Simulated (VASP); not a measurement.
A run of VASP 6.6.1:

Contents of INCAR:

```
ALGO = Normal
EDIFF = 1E-6
ENCUT = 520
GGA = PE
ISIF = 2
ISMEAR = -1
LASPH = T
LCHARG = T
LELF = T
LREAL = F
LVHAR = T
LWAVE = F
NBANDS = 16
NELM = 60
PREC = Accurate
SIGMA = 0.02
```

The input KPOINTS:

```
k-points
0
Gamma
  6 6 6
```

Contents of POSCAR:

```
InAs
1.0
    0.0000000000      3.0545915928      3.0545915928
    3.0545915928      0.0000000000      3.0545915928
    3.0545915928      3.0545915928      0.0000000000
In As
1 1
Direct
    0.0000000000      0.0000000000      0.0000000000
    0.2500000000      0.2500000000      0.2500000000
```

Potentials or basis: VASP PAW PBE potentials, release 64 (In_d, As).

Run with:

```sh
$ cat potpaw_PBE.64/In_d/POTCAR potpaw_PBE.64/As/POTCAR > POTCAR
$ mpirun -np 1 vasp_std > vasp.out
```

Hardware: 1 thread of Intel(R) Xeon(R) Platinum 8488C (Sapphire Rapids), on a shared host.

Task: How long does it take, and how much memory?

Result: It took 8.2 s on 1 thread of Intel(R) Xeon(R) Platinum 8488C (Sapphire Rapids), on a shared host, peak memory 0.18 GiB. Counts: scf iterations 12, k points 16.
